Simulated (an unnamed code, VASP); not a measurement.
**GaSb: VASP beside the unnamed code**

```
Ga Sb
1.0
     0.00000    3.02342    3.02342
     3.02342    0.00000    3.02342
     3.02342    3.02342    0.00000
Ga Sb
1 1
Direct
  0.00000 0.00000 0.00000
  0.25000 0.25000 0.25000
```

Alike in both runs: functional LDA; k mesh 8 × 8 × 8; occupations gaussian, width 0.01 eV; no spin polarisation.

The unnamed code relaxed the structure, and its values are those at the end. VASP's run is a single point on that final structure, the one shown.

|  | VASP | unnamed code |
| --- | --- | --- |
| version | VASP 6.6.1 | unnamed code |
| potentials or method | VASP PAW LDA potentials, release 64 (Ga_d, Sb), cutoff 520 eV | scalar-relativistic, plane waves, PAW |
| valence electrons in the cell | 18 | 28 |

VASP gave:

- gap on the k mesh at the Fermi level (eV): 0.13
- least direct gap on the mesh (eV): 0.13
- pressure (GPa): 0.2

Task: What did the unnamed code give for the same quantities?

Result: gap on the k mesh at the Fermi level (eV): 0.08; least direct gap on the mesh (eV): 0.08; pressure (GPa): 0.0.

LDA's correlation is that of Perdew and Zunger in VASP and of Perdew and Wang (1992) in the unnamed code. VASP's potentials hold 18 valence electrons a cell and the unnamed code's 28, so a difference there can come from the potentials and not from the codes.

Neither program's run includes spin-orbit coupling.

Time and hardware:

|  | VASP | unnamed code |
| --- | --- | --- |
| wall time | not given | 4.3 s |
| run on | 1 core | 4 threads |
| processor | AMD EPYC 9R45 (Zen 5) | Intel Xeon Platinum 8259CL (Skylake/Cascade Lake) |
| launch command | `mpirun -np 1 vasp_std > vasp.out` | `dft run input.yaml --threads 4 --pin off --max-ram 10240MiB --backend cpu --events-out ev --progress --plain --runs-dir out` |

Each run was timed once on a host shared with other jobs, which can slow it. The unnamed code's time covers its whole relaxation, of 3 steps. The unnamed code was a development build.
